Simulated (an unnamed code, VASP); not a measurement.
C: VASP beside the unnamed code

```
C
1.0
     2.46466    0.00000    0.00000
    -1.23233    2.13446    0.00000
     0.00000    0.00000    3.57197
C
2
Direct
  0.30899 0.66667 0.98245
  0.69101 0.33333 0.01755
```

Change from the starting cell: mode 4 frozen in at -0.063 Å and mode 5 at -0.060 Å (largest displacements).

Alike in both runs: task single point; functional PBE; dispersion D3(BJ); k mesh 21 × 21 × 12; occupations gaussian, width 0.15 eV; no spin polarisation.

|  | VASP | unnamed code |
| --- | --- | --- |
| version | VASP 6.6.1 | unnamed code |
| potentials or method | VASP PAW PBE potentials, release 64 (C) | scalar-relativistic, plane waves, PAW |
| plane-wave cutoff (eV) | 520 | 520 |
| valence electrons in the cell | 8 | 8 |

```tsv
	VASP	unnamed code	unnamed code less VASP
gap on the k mesh at the Fermi level (eV)	none	none	-
pressure (GPa)	5.5	5.2	-0.34
traceless stress, the component that is largest in VASP (GPa)	11.62	11.41	-0.204
rms of the force components (eV/Å)	3.808	3.801	-0.0065
```

Atom by atom the forces differ by 0.008 eV/Å (rms over components). A gap of «none» marks a metal or a gap that the smearing closes.

Cost of the runs:

|  | VASP | unnamed code |
| --- | --- | --- |
| wall time | not given | 64 s |
| run on | 1 core | 1 thread |
| processor | Intel Xeon 6975P-C (Granite Rapids) | Arm Neoverse N1 |
| launch command | `mpirun -np 1 vasp_std > vasp.out` | `dft run input.yaml --threads 1 --pin off --max-ram 2048MiB --backend cpu --events-out ev --progress --plain --runs-dir out` |

Each run was timed once on a shared host, so it is rough. A time includes anything else that the run computed. The unnamed code was a development build.
